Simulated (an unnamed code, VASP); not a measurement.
Fe in VASP and in the unnamed code

File INCAR:

```
PREC = Accurate
ENCUT = 520
EDIFF = 1E-6
ISMEAR = -1
SIGMA = 0.1
LREAL = False
LASPH = True
NELM = 150
ALGO = Normal
ISIF = 2
LWAVE = False
LCHARG = True
ISPIN = 2
MAGMOM = 2.5 2.5 2.5 2.5
LORBIT = 11
LMAXMIX = 4
LDIPOL = True
IDIPOL = 3
DIPOL = 0.5 0.5 0.500
GGA = PE
LELF = True
LVHAR = True
LVACPOTAV = True
NBANDS = 28
```

KPOINTS

```
regular mesh
0
Gamma
  11 11 1
```

Contents of POSCAR:

```
Fe
1.0
    4.0041382849      0.0000000000      0.0000000000
   -2.0020691424      3.4676854750      0.0000000000
    0.0000000000      0.0000000000     13.2543000000
Fe
4
Direct
    0.0000000000      0.0000000000      0.4149582288
    0.3333333333      0.6666666667      0.4852979736
    0.6666666667      0.3333333333      0.5147020123
    0.0000000000      0.0000000000      0.5850417712
```

Input for the unnamed code:

```yaml
crystal:
  lattice:
    - [4.0041382849, 0.0, 0.0]
    - [-2.0020691424, 3.467685475, 0.0]
    - [0.0, 0.0, 13.2543]
  atoms:
    - { symbol: Fe, position: [0.0, 0.0, 0.4149582288], spin: 2.5 }
    - { symbol: Fe, position: [0.3333333333, 0.6666666667, 0.4852979736], spin: 2.5 }
    - { symbol: Fe, position: [0.6666666667, 0.3333333333, 0.5147020123], spin: 2.5 }
    - { symbol: Fe, position: [0.0, 0.0, 0.5850417712], spin: 2.5 }
magnetization:
  spin_polarized: true
kpoints:
  mp_grid: { grid: [11, 11, 1] }
scf:
  occupations: { method: fermi_dirac, width: 0.1 }
hamiltonian:
  xc: pbe
  pseudopotentials: { kind: all_electron, lapw: { basis_error: 0.001 } }
output:
  forces: true
  stress: true
  eigenvalues: true
efield:
  axis: 3
  amplitude: 0
  dipole_correction: true
```

Alike in both runs: task single point; functional PBE; k mesh 11 × 11 × 1; occupations fermi-dirac, width 0.1 eV; collinear spin.

|  | VASP | unnamed code |
| --- | --- | --- |
| version | VASP 6.6.1 | unnamed code |
| potentials or method | VASP PAW PBE potentials, release 64 (Fe), cutoff 520 eV | all-electron LAPW, scalar-relativistic |

|  | VASP | unnamed code | unnamed code less VASP |
| --- | --- | --- | --- |
| rms of the force components (eV/Å) | 0.019 | 0.005 | -0.0138 |
| net moment per atom (μB) | 2.70 | 2.69 | -0.005 |
| size of the moment on the site where the two differ most (μB) | 2.33 | 2.35 | +0.014 |

Site moments also hang on the region over which each program counts them. Atom by atom the forces differ by 0.015 eV/Å (rms over components). The unnamed code ran all-electron here, and VASP with PAW potentials. The unnamed code's warnings: vacuum density over bound.

Run times:

- unnamed code: 69 s of wall time on 2 threads of an Intel Xeon 6975P-C (Granite Rapids), started by `dft run input.yaml --threads 2 --pin off --max-ram 6144MiB --backend cpu --events-out ev --progress --plain --runs-dir out`.

Each run was timed once on a host shared with other jobs, which can slow it. A time includes anything else that the run computed. The unnamed code was a development build. These times show the scale of the cost.
